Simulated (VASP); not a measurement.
A run of VASP 6.6.1 is set up as follows.

File INCAR:

```
SYSTEM = Al16SbN15
PREC     = Accurate       ! precision mode
ENCUT    = 520            ! plane-wave cutoff, eV
EDIFF    = 1E-6           ! SCF threshold, eV
ISMEAR   = -1             ! smearing method
SIGMA    = 0.01           ! smearing width, eV
LREAL    = Auto         
LASPH    = .TRUE.         ! aspherical terms in the spheres
NELM     = 120            ! most SCF steps
ALGO     = Normal         ! electronic algorithm
ISIF     = 2              ! what is computed and relaxed
LWAVE    = .FALSE.        ! write WAVECAR
LCHARG   = .FALSE.        ! write CHGCAR
GGA      = PE             ! functional
NBANDS   = 86             ! bands
NELECT   = 129.0        
GGA_COMPAT= .FALSE.
```

KPOINTS

```
Automatic mesh
0
Gamma
  1 1 1
  0.25 0.25 0.25
```

Contents of POSCAR:

```
Al16SbN15
1.0
    6.2595139128      0.0000000578      0.0000000000
   -3.1297570064      5.4208980350      0.0000000000
    0.0000000000      0.0000000000     10.0348065929
Al N Sb
16 15 1
Direct
    0.3356500486      0.1657458213      0.2501860958
    0.1676130041      0.3331208407      0.4957192009
    0.3297115971      0.1710966873      0.7570101209
    0.1665546875      0.3340667268      1.0064285260
    0.3360367564      0.6701016649      0.2492420170
    0.2314164251      0.8665179346      0.5220704812
    0.3301225573      0.6616499927      0.7564482021
    0.1750870991      0.8383315739      0.9911221850
    0.8308693683      0.1649435629      0.2490386646
    0.6349401222      0.2697374707      0.5220163660
    0.8388242557      0.1704188678      0.7564556350
    0.6624758853      0.3258230995      0.9910945489
    0.8346291195      0.6668481674      0.1963715310
    0.6334391217      0.8673680950      0.5214669683
    0.8329360853      0.6680453550      0.7494119968
    0.6623587155      0.8383724765      0.9916630883
    0.3307068895      0.1710967507      0.4376217514
    0.1683880944      0.3327343600      0.1918039685
    0.3280938798      0.1726416721      0.9414165270
    0.1670689008      0.3331766847      0.6889811283
    0.3279598681      0.6618627907      0.4359385234
    0.1827623366      0.8395440576      0.1756078463
    0.3277353485      0.6596906852      0.9407264465
    0.1719530189      0.8362638769      0.7110776578
    0.8388755450      0.1723774127      0.4357041399
    0.6619509762      0.3189549618      0.1755790980
    0.8407507596      0.1728359974      0.9407404190
    0.6647439336      0.3289919422      0.7110324128
    0.6619338379      0.8387166097      0.1762156245
    0.8318990293      0.6688895781      0.9456821096
    0.6647584332      0.8355988223      0.7090963686
    0.8325750367      0.6687454985      0.4335090600
```

Potentials or basis: VASP PAW PBE potentials, release 64 (Al, N, Sb).

The run is started by

```sh
$ cat potpaw_PBE.64/Al/POTCAR potpaw_PBE.64/N/POTCAR potpaw_PBE.64/Sb/POTCAR > POTCAR
$ mpirun -np 1 vasp_std > vasp.out
```

**Question.** What does it give for the largest force?

**Answer.** 0.305 eV/Å.

Forces on the atoms (eV/Å):
```
Al   0.133 -0.073 -0.054
Al  -0.266  0.149 -0.002
Al   0.130 -0.064  0.005
Al  -0.107  0.065  0.006
Al   0.048 -0.085  0.030
Al  -0.001  0.049  0.080
Al   0.113 -0.081  0.000
Al  -0.120  0.076  0.011
Al   0.094 -0.004  0.035
Al  -0.038 -0.017  0.077
Al   0.125 -0.070  0.002
Al  -0.133  0.069  0.017
Al   0.179 -0.102 -0.061
Al  -0.136  0.063 -0.054
Al   0.138 -0.086  0.017
Al  -0.136  0.064 -0.005
N    0.125 -0.088 -0.184
N   -0.106  0.052 -0.005
N    0.143 -0.079 -0.071
N   -0.142  0.099  0.001
N    0.147 -0.066  0.092
N   -0.207  0.099  0.030
N    0.217 -0.070  0.027
N   -0.135  0.057 -0.096
N    0.129 -0.061  0.103
N   -0.189  0.096  0.033
N    0.186 -0.145  0.029
N   -0.138  0.085 -0.092
N   -0.190  0.130 -0.072
N    0.200 -0.105 -0.012
N   -0.147  0.098  0.164
Sb   0.083 -0.058 -0.050
```

Caveat: the k points lie up to 0.58 Å⁻¹ apart, too coarse for converged energies and pressures of a metal; the cell carries a net charge on a neutralising background, which shifts energy and pressure; an odd number of electrons without spin polarisation forces a metal; a magnetic or distorted state may lie lower.

Cost: the PBE single point behind this (32 atoms in its input) took 5.1 min (wall time) on one MPI rank of Intel Xeon Platinum 8375C (Ice Lake). The host was shared, so the time is rough.
